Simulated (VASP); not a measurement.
# I (Im-3m) in VASP: settings compared

The runs below take I through single point, with PBE, PBEsol.

Program: VASP 6.6.1. These are calculated values, not measurements. Logs are shortened: lines on timing, memory, paths and dates and some standing lists are left out, and cuts for length are marked.

## 1. The cell of the first run

It takes space group Im-3m (No. 229, cubic). The conventional cell has a = 4.113 Å, b = 4.113 Å, c = 4.113 Å, α = 90.00°, β = 90.00°, γ = 90.00°. I (site symmetry m-3m) has 14 I at 3.56 to 4.11 Å within 4.7 Å.

## 2. Single point, PBE (34.79 Å³/atom)

File INCAR:

```
ALGO = Normal
EDIFF = 1E-6
ENCUT = 520
GGA = PE
ISIF = 2
ISMEAR = -1
LASPH = True
LCHARG = False
LREAL = False
LWAVE = False
NBANDS = 10
NELM = 60
PREC = Accurate
SIGMA = 0.03
```

File KPOINTS:

```
k-points
0
Gamma
  14 14 14
```

File POSCAR:

```
I
1.0
   -2.0564247520      2.0564247520      2.0564247520
    2.0564247520     -2.0564247520      2.0564247520
    2.0564247520      2.0564247520     -2.0564247520
I
1
Direct
    0.0000000000      0.0000000000      0.0000000000
```

Potentials or basis: VASP PAW PBE potentials, release 64 (I).

Launch:

```sh
cat potpaw_PBE.64/I/POTCAR > POTCAR
mpirun -np 1 vasp_std > vasp.out
```

OUTCAR:

```text
EDIFF = 1E-6
   ENCUT = 520
   GGA = PE
   ISIF = 2
   ISMEAR = -1
   LASPH = True
   LREAL = False
   NELM = 60
   PREC = Accurate

 ion  position               nearest neighbor table
   1  0.000  0.000  0.000-

  LATTYP: Found a body centered cubic cell.
 ALAT       =     4.1128495040

  Lattice vectors:

 A1 = (  -2.0564247520,   2.0564247520,   2.0564247520)
 A2 = (   2.0564247520,  -2.0564247520,   2.0564247520)
 A3 = (   2.0564247520,   2.0564247520,  -2.0564247520)

Analysis of symmetry for initial positions (statically):
=====================================================================
 Subroutine PRICEL returns:
 Original cell was already a primitive cell.

 Routine SETGRP: Setting up the symmetry group for a
 body centered cubic supercell.

 Subroutine GETGRP returns: Found 48 space group operations
 (whereof 48 operations were pure point group operations)
 out of a pool of 48 trial point group operations.

The static configuration has the point symmetry O_h .

Analysis of symmetry for dynamics (positions and initial velocities):
=====================================================================
 Subroutine PRICEL returns:
 Original cell was already a primitive cell.

 Routine SETGRP: Setting up the symmetry group for a
 body centered cubic supercell.

 Subroutine GETGRP returns: Found 48 space group operations
 (whereof 48 operations were pure point group operations)
 out of a pool of 48 trial point group operations.

The dynamic configuration has the point symmetry O_h .

 Subroutine INISYM returns: Found 48 space group operations
 (whereof 48 operations are pure point group operations),
 and found     1 'primitive' translations

----------------------------------------------------------------------------------------

                                     Primitive cell

  volume of cell :      34.7855

  direct lattice vectors                    reciprocal lattice vectors
    -2.056424752  2.056424752  2.056424752     0.000000000  0.243140431  0.243140431
     2.056424752 -2.056424752  2.056424752     0.243140431  0.000000000  0.243140431
     2.056424752  2.056424752 -2.056424752     0.243140431  0.243140431  0.000000000

  length of vectors
     3.561832152  3.561832152  3.561832152     0.343852495  0.343852495  0.343852495

  position of ions in fractional coordinates (direct lattice)
     0.000000000  0.000000000  0.000000000
[... 78 lines left out ...]
   EDIFFG = 0.1E-04   stopping-criterion for IOM
   NSW    =      0    number of steps for IOM
   IBRION =     -1    ionic relax: 0-MD 1-quasi-New 2-CG
   NFREE  =      0    steps in history (QN), initial steepest desc. (CG)
   ISIF   =      2    stress and relaxation
   ISYM   =      2    0-nonsym 1-usesym 2-fastsym
   POTIM  = 0.5000    time-step for ionic-motion
   TEBEG  =    0.0;   TEEND  =   0.0 temperature during run
   PSTRESS=    0.0 pullay stress
   NELECT =       7.0000    total number of electrons
   NUPDOWN=      -1.0000    fix difference up-down
   EMIN   =  10.00;   EMAX   =-10.00  energy-range for DOS
   EFERMI =   0.00;   METHOD = LEGACY
   ISMEAR =    -1;   SIGMA  =   0.03  broadening in eV -4-tet -1-fermi 0-gaus
   EFERMI_NEDOS =   21; number of points for ismear=-14 and -15
   IALGO  =     38    algorithm
   IMIX   =      4    mixing-type and parameters
     AMIX     =   0.40;   BMIX     =  1.00
     AMIX_MAG =   1.60;   BMIX_MAG =  1.00
  volume/ion in A,a.u.               =      34.79       234.74
  Fermi-wavevector in a.u.,A,eV,Ry     =   0.959345  1.812899 12.522017  0.920342
  Thomas-Fermi vector in A             =   2.088533
   LORBIT       =      0    0 simple, 1 ext, 2 COOP (PROOUT), +10 PAW based schemes
   GGA     = PE    functional components
   LHFCALC =     F    Hartree Fock is set to
   AEXX    =    0.0000 exact exchange contribution
   IVDW    =     0    specifies the selected vdW correction
   LEPSILON=     F    determine dielectric tensor
   LRPA    =     F    only Hartree local field effects (RPA)
 non-spin polarized calculation
  energy-cutoff  :      520.00
  volume of cell :       34.79
 maximum number of plane-waves:       959
   NGX = 13   NGY = 13   NGZ = 13

 number of electron       7.0000001 magnetization

 Free energy of the ion-electron system (eV)
  ---------------------------------------------------
  ext. energy  EPLUGINS =         0.00000000
  ---------------------------------------------------
  free energy    TOTEN  =        -1.05482081 eV

  energy without entropy =       -1.04753788  energy(sigma->0) =       -1.05117935

 E-fermi :   4.7324     XC(G=0):  -9.1373

 val. band max:        4.7315751679   @ k =  -0.4286  -0.4286   0.0714
 cond. band min:       4.7360672939   @ k =  -0.1429   0.1429   0.1429
 fundamental gap:      0.0044921260
 Fermi energy:         4.7324001718

 k-point     1 :       0.0000    0.0000    0.0000
  band No.  band energies     occupation
      1      -8.8860      2.00000
      2       5.5706      0.00000
      3       5.5706      0.00000
      4       5.5706      0.00000
      5      11.7849      0.00000
      6      14.4626      0.00000
      7      14.4626      0.00000
      8      14.4626      0.00000
      9      16.7547      0.00000
     10      16.7547      0.00000
[... 287 lines left out ...]
 k-point    24 :       0.3571    0.2857   -0.0000
  band No.  band energies     occupation
      1      -7.1331      2.00000
      2       0.9614      2.00000
      3       1.6574      2.00000
      4       4.5920      1.98163
      5      11.8490      0.00000
      6      14.0837      0.00000
      7      14.9720      0.00000
      8      17.6511      0.00000
      9      18.9963      0.00000
     10      20.8134      0.00000

 [... further k-points ...]

------------------------ aborting loop because EDIFF is reached ----------------------------------------

  FORCE on cell =-STRESS in cart. coord.  units (eV):
  Direction    XX          YY          ZZ          XY          YZ          ZX
  --------------------------------------------------------------------------------------
  -------------------------------------------------------------------------------------
  Total        0.1586376      0.1586376      0.1586376      0.0000000      0.0000000     -0.0000000
  in kB        7.3066503      7.3066503      7.3066503      0.0000000      0.0000000     -0.0000000
  external PRESSURE =       7.3066503 kB  Pullay stress =       0.0000000 kB

 VOLUME and BASIS-vectors are now :
 -----------------------------------------------------------------------------
  energy-cutoff  :      520.00
  volume of cell :       34.79
      direct lattice vectors                 reciprocal lattice vectors
    -2.056424752  2.056424752  2.056424752     0.000000000  0.243140431  0.243140431
     2.056424752 -2.056424752  2.056424752     0.243140431  0.000000000  0.243140431
     2.056424752  2.056424752 -2.056424752     0.243140431  0.243140431  0.000000000

 POSITION                                       TOTAL-FORCE (eV/Angst)
 -----------------------------------------------------------------------------------
      0.00000      0.00000      0.00000         0.000000      0.000000      0.000000
 -----------------------------------------------------------------------------------
    total drift:                                0.000000      0.000000     -0.000000

  FREE ENERGIE OF THE ION-ELECTRON SYSTEM (eV)
  ---------------------------------------------------
  free  energy   TOTEN  =        -1.0548208132 eV

  energy  without entropy=       -1.0475378769  energy(sigma->0) =       -1.05117935
```

Run time: 22 s. Hardware: 1 thread of Intel Xeon 8481C, shared host; peak memory 0.18 GiB.

Results:

```yaml
Free_energy: -1.0548 eV
Pressure: 0.7 GPa
Band_gap_on_the_k_mesh: zero (an odd number of electrons rules out a gap without spin polarisation)
```

Levels at points of the mesh, in eV from the Fermi level:
```tsv
k point	band 2	band 3	band 4	band 5	band 6	band 7
(0.00, 0.00, 0.00)	0.84	0.84	0.84	7.05	9.73	9.73
(0.50, 0.00, 0.00)	-4.67	-0.87	0.48	5.65	7.06	12.80
(0.50, 0.50, 0.50)	-2.75	-2.75	-2.75	4.31	4.31	16.33
```

Caveat: spin-orbit coupling is left out, which moves the levels of the heavy elements; an odd number of electrons without spin polarisation forces a metal; a magnetic or distorted state may lie lower.

## 3. Single point, PBE

This run uses another cell than the first one, of 35.86 Å³/atom.

File INCAR:

```
PREC = Accurate
ENCUT = 500
EDIFF = 1E-6
ISMEAR = -1
SIGMA = 0.03
LREAL = F
LASPH = T
NELM = 120
ALGO = Normal
ISIF = 2
LWAVE = F
LCHARG = F
GGA = PE
NBANDS = 10
GGA_COMPAT = F
```

File KPOINTS:

```
Automatic mesh
0
Gamma
  14 14 14
```

File POSCAR:

```
I
1.0
   -2.0774102279      2.0774102279      2.0774102279
    2.0774102279     -2.0774102279      2.0774102279
    2.0774102279      2.0774102279     -2.0774102279
I
1
Direct
    0.0000000000      0.0000000000      0.0000000000
```

Potentials or basis: VASP PAW PBE potentials, release 64 (I).

Launch:

```sh
cat potpaw_PBE.64/I/POTCAR > POTCAR
mpirun -np 1 vasp_std > vasp.out
```

It took 24 s on 1 thread of Intel Xeon 8481C, shared host; peak memory 0.17 GiB.

Results (log left out):

```
Free energy            : -1.0572 eV
Pressure               : 0.0 GPa
Band gap on the k mesh : zero (an odd number of electrons rules out a gap without spin polarisation)
```

Levels at points of the mesh, in eV from the Fermi level:
```tsv
k point	band 1	band 2	band 3	band 4	band 5	band 6	band 7	band 8
(0.00, 0.00, 0.00)	-13.42	0.79	0.79	0.79	6.89	9.73	9.73	9.73
(0.50, 0.00, 0.00)	-11.99	-4.45	-0.83	0.46	5.71	7.14	12.79	13.21
(0.50, 0.50, 0.50)	-11.06	-2.62	-2.62	-2.62	4.46	4.46	16.14	16.14
```

Caveat: spin-orbit coupling is left out, which moves the levels of the heavy elements; an odd number of electrons without spin polarisation forces a metal; a magnetic or distorted state may lie lower.

## 4. Single point, PBE (36.94 Å³/atom)

This run uses another cell than the first one, of 36.94 Å³/atom.

File INCAR:

```
PREC = Accurate ; ENCUT = 520
EDIFF = 1E-6 ; ISMEAR = -1
SIGMA = 0.03 ; LREAL = F
LASPH = T ; NELM = 80
ALGO = Normal ; ISIF = 2
LWAVE = F ; LCHARG = F
GGA = PE ; NBANDS = 10
```

KPOINTS is that of step 3.

File POSCAR:

```
I
1.0
   -2.0979798823      2.0979798823      2.0979798823
    2.0979798823     -2.0979798823      2.0979798823
    2.0979798823      2.0979798823     -2.0979798823
I
1
Direct
    0.0000000000      0.0000000000      0.0000000000
```

Launch:

```sh
cat potpaw_PBE.64/I/POTCAR > POTCAR
mpirun -np 1 vasp_std > vasp.out
```

Wall time 25 s (1 thread of Intel Xeon 6975P-C (Granite Rapids), shared host); peak memory 0.17 GiB.

Results (log left out):

```yaml
Free_energy: -1.0550 eV
Pressure: -0.7 GPa
Band_gap_on_the_k_mesh: zero (an odd number of electrons rules out a gap without spin polarisation)
```

Levels at points of the mesh, in eV from the Fermi level:
| k point | band 2 | band 3 | band 4 | band 5 | band 6 | band 7 |
| --- | --- | --- | --- | --- | --- | --- |
| (0.00, 0.00, 0.00) | 0.74 | 0.74 | 0.74 | 6.74 | 9.74 | 9.74 |
| (0.50, 0.00, 0.00) | -4.25 | -0.80 | 0.44 | 5.76 | 7.21 | 12.77 |
| (0.50, 0.50, 0.50) | -2.50 | -2.50 | -2.50 | 4.60 | 4.60 | 15.95 |

Caveat: spin-orbit coupling is left out, which moves the levels of the heavy elements; an odd number of electrons without spin polarisation forces a metal; a magnetic or distorted state may lie lower.

## 5. Single point, PBE

File INCAR:

```
SYSTEM = I
PREC = Accurate ; ENCUT = 500
EDIFF = 1E-6 ; ISMEAR = -1
SIGMA = 0.03 ; LREAL = .False.
LASPH = .True. ; NELM = 120
ALGO = Normal ; ISIF = 2
LWAVE = .False. ; LCHARG = .True.
GGA = PE ; LELF = .True.
LVHAR = .True. ; NBANDS = 10
GGA_COMPAT = .False.
```

File KPOINTS:

```
regular mesh
0
Gamma
  14 14 14
  0 0 0
```

File POSCAR:

```
I
1.0
   -2.0564247520      2.0564247520      2.0564247520
    2.0564247520     -2.0564247520      2.0564247520
    2.0564247520      2.0564247520     -2.0564247520
I
1
Direct
    0.0000000000      0.0000000000      0.0000000000
```

Launch:

```sh
cat potpaw_PBE.64/I/POTCAR > POTCAR
mpirun -np 1 vasp_std > vasp.out
```

Wall time 28 s (1 thread of Intel Xeon 8481C, shared host); peak memory 0.17 GiB.

Results (log left out):

```yaml
Free_energy: -1.0548 eV
Pressure: 0.7 GPa
Band_gap_on_the_k_mesh: zero (an odd number of electrons rules out a gap without spin polarisation)
```

Levels at points of the mesh, in eV from the Fermi level:
```csv
k point,band 1,band 2,band 3,band 4,band 5,band 6,band 7,band 8,band 9
"(0.00, 0.00, 0.00)",-13.62,0.84,0.84,0.84,7.05,9.73,9.73,9.73,12.02
"(0.50, 0.00, 0.00)",-12.08,-4.67,-0.87,0.48,5.65,7.06,12.80,13.32,13.73
"(0.50, 0.50, 0.50)",-11.07,-2.75,-2.75,-2.75,4.31,4.31,16.33,16.33,16.33
```

Caveat: spin-orbit coupling is left out, which moves the levels of the heavy elements; an odd number of electrons without spin polarisation forces a metal; a magnetic or distorted state may lie lower.

## 6. Single point, PBEsol

This run uses another cell than the first one, of 35.86 Å³/atom.

File INCAR:

```
SYSTEM = I
ALGO     = Normal         ! electronic algorithm
EDIFF    = 1E-6           ! SCF threshold, eV
ENCUT    = 500            ! plane-wave cutoff, eV
GGA      = PS             ! functional
GGA_COMPAT= .False.      
ISIF     = 2              ! what is computed and relaxed
ISMEAR   = -1             ! smearing method
LASPH    = .True.         ! aspherical terms in the spheres
LCHARG   = .False.        ! write CHGCAR
LREAL    = .False.        ! projectors in reciprocal space
LWAVE    = .False.        ! write WAVECAR
NBANDS   = 10             ! bands
NELM     = 120            ! most SCF steps
PREC     = Accurate       ! precision mode
SIGMA    = 0.03           ! smearing width, eV
```

File KPOINTS:

```
k-points
0
Gamma
  14 14 14
  0 0 0
```

File POSCAR:

```
I
1.0
   -2.0774101250      2.0774101250      2.0774101250
    2.0774101250     -2.0774101250      2.0774101250
    2.0774101250      2.0774101250     -2.0774101250
I
1
Direct
    0.0000000000      0.0000000000      0.0000000000
```

Potentials or basis: VASP PAW PBE potentials, release 64 (I).

Launch:

```sh
cat potpaw_PBE.64/I/POTCAR > POTCAR
mpirun -np 1 vasp_std > vasp.out
```

Run time: 22 s. Hardware: 1 thread of Intel Xeon 8481C, shared host; peak memory 0.17 GiB.

Results (log left out):

| Property | Result |
| --- | --- |
| Free energy | -1.3577 eV |
| Pressure | -2.4 GPa |
| Band gap on the k mesh | zero (an odd number of electrons rules out a gap without spin polarisation) |

Levels at points of the mesh, in eV from the Fermi level:
```csv
k point,band 2,band 3,band 4,band 5,band 6,band 7
"(0.00, 0.00, 0.00)",0.80,0.80,0.80,6.70,9.71,9.71
"(0.50, 0.00, 0.00)",-4.50,-0.83,0.46,5.58,7.07,12.65
"(0.50, 0.50, 0.50)",-2.64,-2.64,-2.64,4.33,4.33,16.02
```

Caveat: the PAW data sets were made with another functional, which shifts forces and pressure a little; spin-orbit coupling is left out, which moves the levels of the heavy elements; an odd number of electrons without spin polarisation forces a metal; a magnetic or distorted state may lie lower.

## 7. Overview

```tsv
level	cell	cutoff (eV)	gap on the mesh (eV)	pressure (GPa)
PBE	a = 3.562 Å, angles 109.5°, 1 atom	520	none	0.7
PBE	a = 3.598 Å, angles 109.5°, 1 atom	500	none	0.0
PBE	a = 3.634 Å, angles 109.5°, 1 atom	520	none	-0.7
PBE	a = 3.562 Å, angles 109.5°, 1 atom	500	none	0.7
PBEsol	a = 3.598 Å, angles 109.5°, 1 atom	500	none	-2.4
```

Alike in all rows: task single point; potentials or basis VASP PAW PBE potentials, release 64 (I); no spin polarisation; k mesh 14 × 14 × 14; smearing fermi-dirac 0.03 eV.

Caveats: spin-orbit coupling is left out, which moves the levels of the heavy elements; an odd number of electrons without spin polarisation forces a metal; a magnetic or distorted state may lie lower; the PAW data sets were made with another functional, which shifts forces and pressure a little (at least some runs).

Absolute energies hang on the potentials; compare differences alone.
